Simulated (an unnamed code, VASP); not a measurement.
## Mo: VASP beside the unnamed code

INCAR

```
SYSTEM = Mo
ALGO     = Normal         ! electronic algorithm
EDIFF    = 1E-6           ! SCF threshold, eV
ENCUT    = 520            ! plane-wave cutoff, eV
GGA      = PS             ! functional
ISIF     = 2              ! what is computed and relaxed
ISMEAR   = 0              ! smearing method
LASPH    = .True.         ! aspherical terms in the spheres
LCHARG   = .False.        ! write CHGCAR
LREAL    = .False.        ! projectors in reciprocal space
LWAVE    = .False.        ! write WAVECAR
NBANDS   = 13             ! bands
NELM     = 60             ! most SCF steps
PREC     = Accurate       ! precision mode
SIGMA    = 0.1            ! smearing width, eV
```

File KPOINTS:

```
k-points
0
Gamma
  11 11 22
  0 0 0
```

POSCAR

```
Mo
1.0
    3.1293068541      0.0000000000      0.0000000000
    0.0000000000      3.1293068541      0.0000000000
    1.5646534271     -1.5646534271      1.5646534271
Mo
1
Direct
    0.0000000000      0.0000000000      0.0000000000
```

Input for the unnamed code:

```yaml
crystal:
  lattice:
    - [3.1293068541, 0.0, 0.0]
    - [0.0, 3.1293068541, 0.0]
    - [1.5646534271, -1.5646534271, 1.5646534271]
  atoms:
    - { symbol: Mo, position: [0.0, 0.0, 0.0] }
basis:
  ecutwfc: 420
kpoints:
  mp_grid: { grid: [11, 11, 22] }
hamiltonian:
  xc: pbesol
scf:
  occupations: { method: gaussian, width: 0.1 }
output:
  forces: true
  stress: true
  eigenvalues: true
```

Alike in both runs: task single point; functional PBEsol; k mesh 11 × 11 × 22; occupations gaussian, width 0.1 eV; no spin polarisation.

```csv
,VASP,unnamed code
version,VASP 6.6.1,unnamed code
potentials or method,"VASP PAW PBE potentials, release 64 (Mo_sv)","scalar-relativistic, plane waves, PAW"
plane-wave cutoff (eV),520,420
valence electrons in the cell,14,14
```

VASP gave:

- gap on the k mesh at the Fermi level (eV): none
- pressure (GPa): 0.7

**Question.** Estimate the unnamed code's values.

**Answer.** gap on the k mesh at the Fermi level (eV): none; pressure (GPa): 0.1.

VASP's potentials were made for PBE, not for PBEsol. A gap of «none» marks a metal or a gap that the smearing closes. With one functional, cell and mesh, what is left measures potentials, basis and numerics.

Cost of the runs:

- unnamed code: 1.9 s of wall time on 1 thread of an Intel Xeon Platinum 8259CL (Skylake/Cascade Lake), started by `dft run input.yaml --threads 1 --pin off --max-ram 2560MiB --backend cpu --events-out ev --progress --plain --runs-dir out`.

Each run was timed once on a host shared with other jobs, which can slow it. A time includes anything else that the run computed. The unnamed code was a development build. These times show the scale of the cost.
